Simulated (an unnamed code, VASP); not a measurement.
**Two plane-wave programs on Ga**

POSCAR

```
Ga
1.0
    2.7165137407      0.0000000000      0.0000000000
   -1.3582568703      2.3525699092      0.0000000000
    0.0000000000      0.0000000000      4.2028728621
Ga
2
Direct
    0.3333333333      0.6666666667      0.2500000000
    0.6666666667      0.3333333333      0.7500000000
```

File INCAR.step1:

```
SYSTEM = Ga
PREC = Accurate
ENCUT = 600
ISMEAR = 0
SIGMA = 0.1
LREAL = .False.
LASPH = .True.
NELM = 80
GGA = PE
ALGO = Normal
EDIFF = 1E-4
LWAVE = .True.
LCHARG = .False.
```

The input INCAR.step2:

```
SYSTEM = Ga
PREC = Accurate
ENCUT = 600
EDIFF = 1E-6
ISMEAR = 0
SIGMA = 0.1
LREAL = .False.
LASPH = .True.
NELM = 80
ALGO = Normal
ISIF = 3
LWAVE = .False.
LCHARG = .False.
METAGGA = R2SCAN
LMIXTAU = .True.
IBRION = 2
NSW = 80
EDIFFG = -0.05
ISTART = 1
```

KPOINTS

```
regular mesh
0
Gamma
  12 12 6
  0 0 0
```

Input for the unnamed code:

```yaml
crystal:
  lattice:
    - [2.7165137407, 0.0, 0.0]
    - [-1.3582568703, 2.3525699092, 0.0]
    - [0.0, 0.0, 4.2028728621]
  atoms:
    - { symbol: Ga, position: [0.3333333333, 0.6666666667, 0.25] }
    - { symbol: Ga, position: [0.6666666667, 0.3333333333, 0.75] }
basis:
  ecutwfc: 500
kpoints:
  mp_grid: { grid: [12, 12, 6] }
hamiltonian:
  xc: r2scan
scf:
  occupations: { method: gaussian, width: 0.1 }
output:
  forces: true
  stress: true
  eigenvalues: true
relax:
  adjacent_minimum: "off"
  f_tol: 0.05
  max_steps: 60
  cell: { stress_tol: 0.5 }
```

Alike in both runs: task relaxation of cell and atoms; functional r2SCAN; k mesh 12 × 12 × 6; occupations gaussian, width 0.1 eV; no spin polarisation.

|  | VASP | unnamed code |
| --- | --- | --- |
| version | VASP 6.6.1 | unnamed code |
| potentials or method | VASP PAW PBE potentials, release 64 (Ga_d), cutoff 600 eV | scalar-relativistic, plane waves, PAW |
| valence electrons in the cell | 26 | 26 |

|  | VASP | unnamed code | unnamed code less VASP |
| --- | --- | --- | --- |
| gap on the k mesh at the Fermi level, each at its own relaxed structure (eV) | none | none | - |
| relaxed volume (Å³/atom) | 17.95 | 17.85 | -0.094 |
| relaxed length of the cell vector where the two differ most in proportion (Å) | 4.710 | 4.700 | -0.0100 |

VASP's potentials were made for PBE, not for r2SCAN. A gap of «none» marks a metal or a gap that the smearing closes.

Noted on VASP's run: the volume moved by over 15 %.

Time and hardware:

- unnamed code: 35 s of wall time on 1 thread of an Arm Neoverse V1, started by `dft run input.yaml --threads 1 --pin off --max-ram 2560MiB --backend cpu --events-out ev --progress --plain --runs-dir out`.

Each run was timed once on a shared host, so it is rough. The unnamed code's time covers its whole relaxation, of 6 steps. The unnamed code was a development build. These times show the scale of the cost.
